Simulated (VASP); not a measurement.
Input of a VASP 6.6.1 run:

File INCAR:

```
ALGO = Fast ; EDIFF = 1E-6
ENCUT = 520 ; GGA = CA
ISIF = 2 ; ISMEAR = 0
ISPIN = 2 ; LASPH = True
LCHARG = False ; LDAU = True
LDAUJ = 0 0 ; LDAUL = 2 -1
LDAUPRINT = 1 ; LDAUTYPE = 2
LDAUU = 2 0 ; LMAXMIX = 4
LORBIT = 11 ; LREAL = False
LWAVE = False ; MAGMOM = 2 2 0 0 0 0
NBANDS = 39 ; NELM = 150
PREC = Accurate ; SIGMA = 0.05
```

Contents of KPOINTS:

```
k-points
0
Gamma
  6 6 2
```

POSCAR

```
WSe2
1.0
    3.7635277800      0.0000000000      0.0000000000
   -1.8817638900      3.2593106700      0.0000000000
    0.0000000000      0.0000000000     12.1427028400
W Se
2 4
Direct
    0.0000000000      0.0000000000      0.0000000000
    0.0000000000      0.0000000000      0.5000000000
    0.3333333333      0.6666666667      0.1260000000
    0.6666666667      0.3333333333      0.3740000000
    0.3333333333      0.6666666667      0.6260000000
    0.6666666667      0.3333333333      0.8740000000
```

Potentials or basis: VASP PAW LDA potentials, release 64 (W_sv, Se).

Command:

```console
$ cat potpaw_LDA.64/W_sv/POTCAR potpaw_LDA.64/Se/POTCAR > POTCAR
$ mpirun -np 1 vasp_std > vasp.out
```

(1) Estimate the largest force.

(2) Predict the site moments.

(3) What does it give for the net moment?

Answers

(1) 0.908 eV/Å.

(2) W +0.06; Se -0.00 μB.

(3) 0.14 μB per cell.

Time and hardware: the LDA+U single point behind this (6 atoms in its input) took 5.8 min (wall time) on one MPI rank of virtual AMD Turin. The host was shared with other jobs, which can slow a run.
